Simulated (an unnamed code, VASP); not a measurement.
**One calculation of InGaN2, two programs**

POSCAR

```
InGaN2
1.0
    1.5795333968      0.9682990357      5.5235297027
   -1.5795333968      0.9682990357      5.5235297027
    0.0000000000     -1.9365980714      5.5235297027
Ga In N
1 1 2
Direct
    0.9978051832     -0.0021948168      0.0002856178
    0.5059619822      0.5059619822      0.4821011168
    0.3632475868      0.3632475868      0.3804537888
    0.8829852478      0.8829852478      0.8871594765
```

Contents of INCAR.step1:

```
ALGO = Normal
EDIFF = 1E-5
ENCUT = 660
GGA = PE
GGA_COMPAT = False
ISMEAR = -1
LASPH = True
LCHARG = False
LREAL = False
LWAVE = True
NBANDS = 26
NELM = 120
PREC = Accurate
SIGMA = 0.02
```

Contents of INCAR.step2:

```
ALGO = Normal
EDIFF = 1E-6
ENCUT = 660
GGA_COMPAT = False
ISIF = 2
ISMEAR = -1
ISTART = 1
LASPH = True
LCHARG = True
LELF = True
LMIXTAU = True
LREAL = False
LVHAR = True
LWAVE = False
METAGGA = R2SCAN
NBANDS = 26
NELM = 120
PREC = Accurate
SIGMA = 0.02
```

File KPOINTS:

```
k-points
0
Gamma
  8 8 8
```

Input for the unnamed code:

```yaml
crystal:
  lattice:
    - [1.5795333968, 0.9682990357, 5.5235297027]
    - [-1.5795333968, 0.9682990357, 5.5235297027]
    - [0.0, -1.9365980714, 5.5235297027]
  atoms:
    - { symbol: Ga, position: [0.9978051832, -0.0021948168, 0.0002856178] }
    - { symbol: In, position: [0.5059619822, 0.5059619822, 0.4821011168] }
    - { symbol: "N", position: [0.3632475868, 0.3632475868, 0.3804537888] }
    - { symbol: "N", position: [0.8829852478, 0.8829852478, 0.8871594765] }
kpoints:
  mp_grid: { grid: [8, 8, 8] }
  band_path:
    path:
      - [0.0, 0.0, 0.0]
      - [-0.5, -0.5, -0.5]
      - [-0.5, -0.1871544207, -0.8128455793]
      - [-0.1871544207, 0.1871544207, -0.5]
      - [0.0, 0.0, -0.5]
      - [0.0, 0.3435772104, -0.3435772104]
      - [-0.3435772104, 0.0, -0.6564227896]
      - [-0.5, 0.0, -0.5]
    npoints: 1
hamiltonian:
  xc: r2scan
scf:
  occupations: { method: fermi_dirac, width: 0.02 }
  n_extra_bands: 5
output:
  forces: true
  stress: true
  eigenvalues: true
```

Change from the starting cell: uniaxial_x strain -5.8%.

Alike in both runs: task single point; functional r2SCAN; k mesh 8 × 8 × 8; occupations fermi-dirac, width 0.02 eV; no spin polarisation.

```csv
,VASP,unnamed code
version,VASP 6.6.1,unnamed code
potentials or method,"VASP PAW PBE potentials, release 64 (Ga_d, In_d, N)","plane waves, PAW"
plane-wave cutoff (eV),660,500
valence electrons in the cell,36,36
```

```tsv
	VASP	unnamed code	unnamed code less VASP
pressure (GPa)	11.2	10.4	-0.82
traceless stress, the component that is largest in VASP (GPa)	7.78	7.73	-0.058
rms of the force components (eV/Å)	0.015	0.001	-0.0147
```

VASP's potentials were made for PBE, not for r2SCAN. Atom by atom the forces differ by 0.015 eV/Å (rms over components).
